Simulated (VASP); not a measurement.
# HCl4 (P-43m) in VASP: relaxation of cell and atoms with PBE+D3(BJ)

Aim: the relaxation of cell and atoms of HCl4 with PBE+D3(BJ).

All numbers are computed with VASP 6.6.1; they aren't measurements. Logs are shortened: lines on timing, memory, paths and dates and some standing lists are left out, and cuts for length are marked.

## (1) The cell of the first run

The structure is cubic, space group P-43m (No. 215). The conventional cell has a = 4.473 Å, b = 4.473 Å, c = 4.473 Å, α = 90.00°, β = 90.00°, γ = 90.00°. H (site symmetry -43m) has 4 Cl at 1.89 Å within 2.5 Å. Cl (site symmetry 3m) has 1 H at 1.89 Å within 2.5 Å.

The cell was generated, and may not be a known phase.

## (2) Relaxation of cell and atoms, PBE+D3(BJ)

The input, INCAR:

```
SYSTEM = HCl4
  PREC = Accurate
  ENCUT = 500
  EDIFF = 1E-7
  ISMEAR = 0
  SIGMA = 0.1
  LREAL = .FALSE.
  LASPH = .TRUE.
  NELM = 120
  ALGO = Normal
  ISIF = 3
  LWAVE = .FALSE.
  LCHARG = .FALSE.
  GGA = PE
  IVDW = 12
  IBRION = 2
  NSW = 100
  EDIFFG = -0.01
  GGA_COMPAT = .FALSE.
  NELMIN = 4
```

The input, KPOINTS:

```
Automatic mesh
0
G
  8 8 8
  0 0 0
```

The input, POSCAR:

```
HCl4
1.0
    4.4726570291      0.0000000000      0.0000000000
    0.0000000000      4.4726570291      0.0000000000
    0.0000000000      0.0000000000      4.4726570291
H Cl
1 4
Direct
    0.0000000000      0.0000000000      0.0000000000
    0.2436772271      0.2436772271      0.2436772271
    0.7563227729      0.7563227729      0.2436772271
    0.2436772271      0.7563227729      0.7563227729
    0.7563227729      0.2436772271      0.7563227729
```

Potentials or basis: VASP PAW PBE potentials, release 64 (H, Cl).

Started as:

```bash
$ cat potpaw_PBE.64/H/POTCAR potpaw_PBE.64/Cl/POTCAR > POTCAR
$ mpirun -np 1 vasp_std > vasp.out
```

OUTCAR:

```text
SYSTEM = HCl4
   PREC = Accurate
   ENCUT = 500
   EDIFF = 1E-7
   ISMEAR = 0
   LREAL = .FALSE.
   LASPH = .TRUE.
   NELM = 120
   ISIF = 3
   GGA = PE
   IVDW = 12
   IBRION = 2
   NSW = 100
   EDIFFG = -0.01
   NELMIN = 4
 IVDW          = 12

 ion  position               nearest neighbor table
   1  0.000  0.000  0.000-
   2  0.244  0.244  0.244-
   3  0.756  0.756  0.244-
   4  0.244  0.756  0.756-
   5  0.756  0.244  0.756-

  LATTYP: Found a simple cubic cell.
 ALAT       =     4.4726570291

  Lattice vectors:

 A1 = (   4.4726570291,   0.0000000000,   0.0000000000)
 A2 = (   0.0000000000,   4.4726570291,   0.0000000000)
 A3 = (   0.0000000000,   0.0000000000,   4.4726570291)

Analysis of symmetry for initial positions (statically):
=====================================================================
 Subroutine PRICEL returns:
 Original cell was already a primitive cell.

 Routine SETGRP: Setting up the symmetry group for a
 simple cubic supercell.

 Subroutine GETGRP returns: Found 24 space group operations
 (whereof 24 operations were pure point group operations)
 out of a pool of 48 trial point group operations.

The static configuration has the point symmetry T_d .

Analysis of symmetry for dynamics (positions and initial velocities):
=====================================================================
 Subroutine PRICEL returns:
 Original cell was already a primitive cell.

 Routine SETGRP: Setting up the symmetry group for a
 simple cubic supercell.

 Subroutine GETGRP returns: Found 24 space group operations
 (whereof 24 operations were pure point group operations)
 out of a pool of 48 trial point group operations.

The dynamic configuration has the point symmetry T_d .

 Subroutine INISYM returns: Found 24 space group operations
 (whereof 24 operations are pure point group operations),
 and found     1 'primitive' translations

----------------------------------------------------------------------------------------

                                     Primitive cell

  volume of cell :      89.4740

  direct lattice vectors                    reciprocal lattice vectors
     4.472657029  0.000000000  0.000000000     0.223580747  0.000000000  0.000000000
     0.000000000  4.472657029  0.000000000     0.000000000  0.223580747  0.000000000
     0.000000000  0.000000000  4.472657029     0.000000000  0.000000000  0.223580747

  length of vectors
     4.472657029  4.472657029  4.472657029     0.223580747  0.223580747  0.223580747

  position of ions in fractional coordinates (direct lattice)
     0.000000000  0.000000000  0.000000000
     0.243677227  0.243677227  0.243677227
     0.756322773  0.756322773  0.243677227
     0.243677227  0.756322773  0.756322773
     0.756322773  0.243677227  0.756322773

  ion indices of the primitive-cell ions
   primitive index   ion index
                 1           1
                 2           2
                 3           3
                 4           4
                 5           5

----------------------------------------------------------------------------------------

 KPOINTS: Automatic mesh

Automatic generation of k-mesh.
 Grid dimensions read from file:
 generate k-points for:    8    8    8

 Generating k-lattice:

  Cartesian coordinates                     Fractional coordinates (reciprocal lattice)
     0.027947593  0.000000000  0.000000000     0.125000000  0.000000000  0.000000000
     0.000000000  0.027947593  0.000000000     0.000000000  0.125000000  0.000000000
     0.000000000  0.000000000  0.027947593     0.000000000  0.000000000  0.125000000

  Length of vectors
     0.027947593  0.027947593  0.027947593

  Shift w.r.t. Gamma in fractional coordinates (k-lattice)
     0.000000000  0.000000000  0.000000000

 Subroutine IBZKPT returns following result:
 ===========================================

 Found     35 irreducible k-points:

 Following reciprocal coordinates:
            Coordinates               Weight
  0.000000  0.000000  0.000000      1.000000
  0.125000  0.000000  0.000000      6.000000
  0.250000  0.000000  0.000000      6.000000
  0.375000  0.000000  0.000000      6.000000
  0.500000  0.000000  0.000000      3.000000
  0.125000  0.125000  0.000000     12.000000
[... 16 lines left out ...]
  0.375000  0.375000  0.125000     24.000000
  0.500000  0.375000  0.125000     24.000000
 [... further k-points ...]
   k-points           NKPTS =     35   k-points in BZ     NKDIM =     35   number of bands    NBANDS=     18
   number of dos      NEDOS =    301   number of ions     NIONS =      5
   total plane-waves  NPLWV =  46656
   dimension x,y,z NGX =    36 NGY =   36 NGZ =   36
   dimension x,y,z NGXF=    72 NGYF=   72 NGZF=   72
   ions per type =               1   4
   NGX,Y,Z   is equivalent  to a cutoff of  13.38, 13.38, 13.38 a.u.
   NGXF,Y,Z  is equivalent  to a cutoff of  26.76, 26.76, 26.76 a.u.
 SYSTEM =  HCl4
   PREC   = accura    normal or accurate (medium, high low for compatibility)
   ISTART =      0    job   : 0-new  1-cont  2-samecut
   ICHARG =      2    charge: 1-file 2-atom 10-const
   ISPIN  =      1    spin polarized calculation?
   LNONCOLLINEAR =      F non collinear calculations
   LSORBIT =      F    spin-orbit coupling
   LASPH  =      T    aspherical Exc in radial PAW
   ENCUT  =  500.0 eV  36.75 Ry    6.06 a.u.   8.15  8.15  8.15*2*pi/ulx,y,z
   NELM   =    120;   NELMIN=  4; NELMDL= -5     # of ELM steps
   EDIFF  = 0.1E-06   stopping-criterion for ELM
   LREAL  =      F    real-space projection
   EDIFFG = -.1E-01   stopping-criterion for IOM
   NSW    =    100    number of steps for IOM
   IBRION =      2    ionic relax: 0-MD 1-quasi-New 2-CG
   NFREE  =      1    steps in history (QN), initial steepest desc. (CG)
   ISIF   =      3    stress and relaxation
   ISYM   =      2    0-nonsym 1-usesym 2-fastsym
   POTIM  = 0.5000    time-step for ionic-motion
   TEBEG  =    0.0;   TEEND  =   0.0 temperature during run
   PSTRESS=    0.0 pullay stress
   NELECT =      29.0000    total number of electrons
   NUPDOWN=      -1.0000    fix difference up-down
   EMIN   =  10.00;   EMAX   =-10.00  energy-range for DOS
   EFERMI =   0.00;   METHOD = LEGACY
   ISMEAR =     0;   SIGMA  =   0.10  broadening in eV -4-tet -1-fermi 0-gaus
   EFERMI_NEDOS =   21; number of points for ismear=-14 and -15
   IALGO  =     38    algorithm
   IMIX   =      4    mixing-type and parameters
     AMIX     =   0.40;   BMIX     =  1.00
     AMIX_MAG =   1.60;   BMIX_MAG =  1.00
  volume/ion in A,a.u.               =      17.89       120.76
  Fermi-wavevector in a.u.,A,eV,Ry     =   1.124541  2.125074 17.205820  1.264592
  Thomas-Fermi vector in A             =   2.261213
   LORBIT       =      0    0 simple, 1 ext, 2 COOP (PROOUT), +10 PAW based schemes
   GGA     = PE    functional components
   LHFCALC =     F    Hartree Fock is set to
   AEXX    =    0.0000 exact exchange contribution
   IVDW    =    12    specifies the selected vdW correction
   LEPSILON=     F    determine dielectric tensor
   LRPA    =     F    only Hartree local field effects (RPA)
 conjugate gradient relaxation of ions
 non-spin polarized calculation
 Gauss-broadening in eV      SIGMA  =   0.10
  energy-cutoff  :      500.00
  volume of cell :       89.47
 maximum number of plane-waves:      2301
 NGX is ok and might be reduce to    36

--------------------------------------- Ionic step        1  -------------------------------------------

 number of electron      29.0000007 magnetization

 Free energy of the ion-electron system (eV)
  ---------------------------------------------------
  ext. energy  EPLUGINS =         0.00000000
  ---------------------------------------------------
  free energy    TOTEN  =        -7.59746260 eV

  energy without entropy =       -7.55846532  energy(sigma->0) =       -7.57796396

------------------------ aborting loop because EDIFF is reached ----------------------------------------

 Edisp (eV)   -0.93170

 E8    (eV) :    -0.3108

  FORCE on cell =-STRESS in cart. coord.  units (eV):
  Direction    XX          YY          ZZ          XY          YZ          ZX
  --------------------------------------------------------------------------------------
  -------------------------------------------------------------------------------------
  Total      -0.30282    -0.30282    -0.30282     0.00000    -0.00000     0.00000
  in kB      -5.42244    -5.42244    -5.42244     0.00000    -0.00000     0.00000
  external pressure =       -5.42 kB  Pullay stress =        0.00 kB
[... 196 lines left out ...]
  energy  without entropy=       -8.4963396991  energy(sigma->0) =       -8.51455543

--------------------------------------- Ionic step        6  -------------------------------------------

 number of electron      29.0000007 magnetization

 Free energy of the ion-electron system (eV)
  ---------------------------------------------------
  ext. energy  EPLUGINS =         0.00000000
  ---------------------------------------------------
  free energy    TOTEN  =        -7.58077078 eV

  energy without entropy =       -7.54407421  energy(sigma->0) =       -7.56242250

 E-fermi :   1.7393     XC(G=0):  -9.5559

 val. band max:        1.7376929933   @ k =   0.5000   0.2500   0.0000
 cond. band min:       1.7488956371   @ k =   0.5000   0.5000   0.0000
 fundamental gap:      0.0112026438
 Fermi energy:         1.7393398114

 k-point     1 :       0.0000    0.0000    0.0000
  band No.  band energies     occupation
      1     -13.7275      2.00000
      2     -11.4555      2.00000
      3     -11.4555      2.00000
      4     -11.4555      2.00000
      5      -4.1567      2.00000
      6      -2.0828      2.00000
[... 10 lines left out ...]
     17       5.5539      0.00000
     18       9.6013      0.00000
[... 466 lines left out ...]
      2     -12.1592      2.00000
      3     -11.8815      2.00000
      4     -11.7709      2.00000
      5      -3.5213      2.00000
      6      -1.8257      2.00000
[... 10 lines left out ...]
     17       7.1162      0.00000
     18      12.6037      0.00000

 [... further k-points ...]

------------------------ aborting loop because EDIFF is reached ----------------------------------------

 Edisp (eV)   -0.95206

 E8    (eV) :    -0.3173

  FORCE on cell =-STRESS in cart. coord.  units (eV):
  Direction    XX          YY          ZZ          XY          YZ          ZX
  --------------------------------------------------------------------------------------
  -------------------------------------------------------------------------------------
  Total       0.00209     0.00209     0.00209    -0.00000     0.00000    -0.00000
  in kB       0.03827     0.03827     0.03827    -0.00000     0.00000    -0.00000
  external pressure =        0.04 kB  Pullay stress =        0.00 kB
[... 20 lines left out ...]
  FREE ENERGIE OF THE ION-ELECTRON SYSTEM (eV)
  ---------------------------------------------------
  free  energy   TOTEN  =        -8.5328309048 eV

  energy  without entropy=       -8.4961343339  energy(sigma->0) =       -8.51448262

 reached required accuracy - stopping structural energy minimisation
```

Wall time 4.1 min (1 thread of Intel Xeon (Emerald Rapids), shared host); peak memory 0.23 GiB.

Results:

* Free energy: -8.5328 eV
* Relaxed volume: 17.52 Å³/atom
* Relaxed cell: a = 4.441 Å, b = 4.441 Å, c = 4.441 Å, α = 90.00°, β = 90.00°, γ = 90.00°
* Space group after relaxing (to 0.1 Å): P-43m (No. 215)
* Energy gained by relaxing: 0.7 meV/atom
* Ionic steps: 6
* Pressure after relaxing: 0.0 GPa
* Band gap on the k mesh: zero (an odd number of electrons rules out a gap without spin polarisation)
* Dispersion energy per atom: -0.190 eV

Step by step:
```
step  energy change (eV)  largest force (eV/Å)  pressure (GPa)  volume (Å³)
   1              0.0000                0.0149           -0.54        89.47
   2             -0.0020                0.0365           -0.24        88.69
   3             -0.0025                0.0549            0.03        88.04
   4             -0.0031                0.0383            0.02        87.90
   5             -0.0036                0.0122            0.00        87.47
   6             -0.0037                0.0003            0.00        87.58
```

Final structure:
```yaml
crystal:
  lattice:
    - [4.44084, 0.00000, 0.00000]
    - [0.00000, 4.44084, 0.00000]
    - [0.00000, 0.00000, 4.44084]
  atoms:
    - { symbol: H, position: [0.00000, 0.00000, 0.00000] }
    - { symbol: Cl, position: [0.24522, 0.24522, 0.24522] }
    - { symbol: Cl, position: [0.75477, 0.75477, 0.24522] }
    - { symbol: Cl, position: [0.24522, 0.75477, 0.75477] }
    - { symbol: Cl, position: [0.75477, 0.24522, 0.75477] }
```

Caveat: an odd number of electrons without spin polarisation forces a metal; a magnetic or distorted state may lie lower.
